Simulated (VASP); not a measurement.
## Al: single point with LDA

System: Al, a slab with vacuum.

```
CELL_PARAMETERS angstrom
2.94989 0.00000 0.00000
-1.47495 2.55468 0.00000
0.00000 0.00000 27.65348
ATOMIC_POSITIONS crystal
Al 0.33333 0.66667 0.53287
Al 0.00000 0.00000 0.61247
Al 0.66667 0.33333 0.69332
Al 0.33333 0.66667 0.77510
```

- Program: VASP 6.6.1
- Task: single point
- Functional: LDA
- Potentials or basis: VASP PAW LDA potentials, release 64 (Al)
- Cutoff: 400 eV
- k mesh: 15 × 15 × 1
- Occupations: methfessel-paxton, width 0.1 eV
- Spin: no spin polarisation
- Dipole correction: yes
- Further INCAR settings: ALGO = Normal; EDIFF = 1e-06; NBANDS = 14; NELMDL = -8

* Largest force: 0.191 eV/Å
* Band gap on the k mesh: zero (bands 6 and 7 overlap by 1.96 eV)

Forces on the atoms (eV/Å):
```
Al   0.000  0.000 -0.038
Al   0.000  0.000  0.191
Al   0.000  0.000 -0.006
Al   0.000  0.000 -0.147
```

Levels at points of the mesh, in eV from the Fermi level:
```csv
k point,band 2,band 3,band 4,band 5,band 6,band 7,band 8,band 9,band 10,band 11
"(0.00, 0.00, 0.00)",-9.45,-7.66,-5.24,-2.88,0.16,2.57,3.82,4.14,4.93,5.02
```

It took 120 s on 1 thread of Intel Xeon 8481C, with other jobs on the host, peak memory 0.21 GiB.
